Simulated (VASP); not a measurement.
**Mo: single point with r2SCAN**

The system is Mo.

```xyz
1
Lattice="-1.6008 1.6008 1.6008 1.6008 -1.6008 1.6008 1.6008 1.6008 -1.6008" Properties=species:S:1:pos:R:3 pbc="T T T"
Mo    0.0000    0.0000    0.0000
```

```json
{
  "Program": "VASP 6.6.1",
  "Task": "single point",
  "Functional": "r2SCAN",
  "Potentials or basis": "VASP PAW PBE potentials, release 64 (Mo_sv)",
  "Cutoff": "550 eV",
  "k mesh": "16 × 16 × 16",
  "Occupations": "fermi-dirac, width 0.03 eV",
  "Spin": "no spin polarisation"
}
```

| Item | Value |
| --- | --- |
| Pressure | -11.2 GPa |
| Band gap on the k mesh | zero (bands 7 and 8 overlap by 5.20 eV) |

Levels at points of the mesh, in eV from the Fermi level:
```csv
k point,band 5,band 6,band 7,band 8,band 9,band 10
"(0.00, 0.00, 0.00)",-7.48,-1.31,-1.31,-1.31,1.85,1.85
"(0.50, 0.00, 0.00)",-5.28,-3.33,1.42,1.80,2.47,4.61
"(0.50, 0.50, 0.50)",-5.24,-5.24,3.89,3.89,3.89,9.11
```

Wall time 35 s on 1 thread of Intel(R) Xeon(R) 6975P-C (Granite Rapids), on a shared host, peak memory 0.16 GiB.

Caveat: the cell stands under tension; the PAW data sets were made with another functional, which shifts forces and pressure a little.
